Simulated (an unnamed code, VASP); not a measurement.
# Ga2Sb2CO in VASP and in the unnamed code

```
Sb Ga O C
1.0
     4.33438    0.00000    0.00000
    -2.16719    3.75368    0.00000
     0.00000    0.00000   23.31974
Sb Ga O C
2 2 1 1
Direct
  0.00000 0.00000 0.17153
  0.33333 0.66667 0.33016
  0.33333 0.66667 0.20947
  0.66667 0.33333 0.36320
  0.88889 0.44444 0.52186
  0.88889 0.44444 0.57118
```

Alike in both runs: task single point; functional PBE; dispersion D3(BJ); k mesh 6 × 6 × 1; occupations gaussian, width 0.1 eV; no spin polarisation.

```csv
,VASP,unnamed code
version,VASP 6.6.1,unnamed code
potentials or method,"VASP PAW PBE potentials, release 64 (Sb_d_GW, Ga_d, O, C)","scalar-relativistic, plane waves, PAW"
plane-wave cutoff (eV),520,420
valence electrons in the cell,66,66
```

|  | VASP | unnamed code | unnamed code less VASP |
| --- | --- | --- | --- |
| gap on the k mesh at the Fermi level (eV) | 0.05 | 0.05 | 0.000 |
| least direct gap on the mesh (eV) | 0.13 | 0.13 | +0.005 |
| rms of the force components (eV/Å) | 0.243 | 0.510 | +0.2671 |

One of these differences is far larger than is usual between the two programs; its cause wasn't traced.

Spin-orbit coupling is off throughout. Noted on VASP's run: the standard files for N, O and F lose accuracy on very short bonds.

Time and hardware:

|  | VASP | unnamed code |
| --- | --- | --- |
| wall time | not given | 21 s |
| run on | 1 core | 1 thread |
| processor | Intel Xeon 6975P-C (Granite Rapids) | Arm Neoverse V2 |
| launch command | `mpirun -np 1 vasp_std > vasp.out` | `dft run input.yaml --threads 1 --pin off --max-ram 3072MiB --backend cpu --events-out ev --progress --plain --runs-dir out` |

Each run was timed once on a shared host, so it is rough. A run may also have computed things that aren't shown. The unnamed code was a development build. These times show the scale of the cost.
